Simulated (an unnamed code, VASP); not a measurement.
# Two plane-wave programs on Cd2SeS

```
CELL_PARAMETERS angstrom
4.29765 0.00000 0.00000
-2.14883 3.72188 0.00000
0.00000 0.00000 7.00787
ATOMIC_POSITIONS crystal
Cd 0.00000 0.00000 0.49023
Cd 0.33333 0.66667 0.00964
Se 0.33333 0.66667 0.62575
S 0.00000 0.00000 0.12238
```

Alike in both runs: task single point; functional LDA; k mesh 6 × 6 × 4; occupations gaussian, width 0.1 eV; no spin polarisation.

|  | VASP | unnamed code |
| --- | --- | --- |
| version | VASP 6.6.1 | unnamed code |
| potentials or method | VASP PAW LDA potentials, release 64 (Cd, Se, S) | scalar-relativistic, plane waves, PAW |
| plane-wave cutoff (eV) | 500 | 420 |
| valence electrons in the cell | 36 | 62 |

```csv
,VASP,unnamed code,unnamed code less VASP
gap on the k mesh at the Fermi level (eV),0.44,0.41,-0.026
least direct gap on the mesh (eV),0.44,0.41,-0.026
pressure (GPa),-4.5,-4.8,-0.34
rms of the force components (eV/Å),0.011,0.012,+0.0010
```

LDA's correlation is that of Perdew and Zunger in VASP and of Perdew and Wang (1992) in the unnamed code. Atom by atom the forces differ by 0.003 eV/Å (rms over components). VASP's potentials hold 36 valence electrons a cell and the unnamed code's 62, so a difference there can come from the potentials and not from the codes.

Run times:

- unnamed code: 8.2 s of wall time on 1 thread (processor not recorded), started by `dft run input.yaml --threads 1 --pin off --max-ram 1228MiB --backend cpu --events-out ev --progress --plain --runs-dir out`.

Each run was timed once on a host shared with other jobs, which can slow it. A run may also have computed things that aren't shown. The unnamed code was a development build. These times show the scale of the cost.
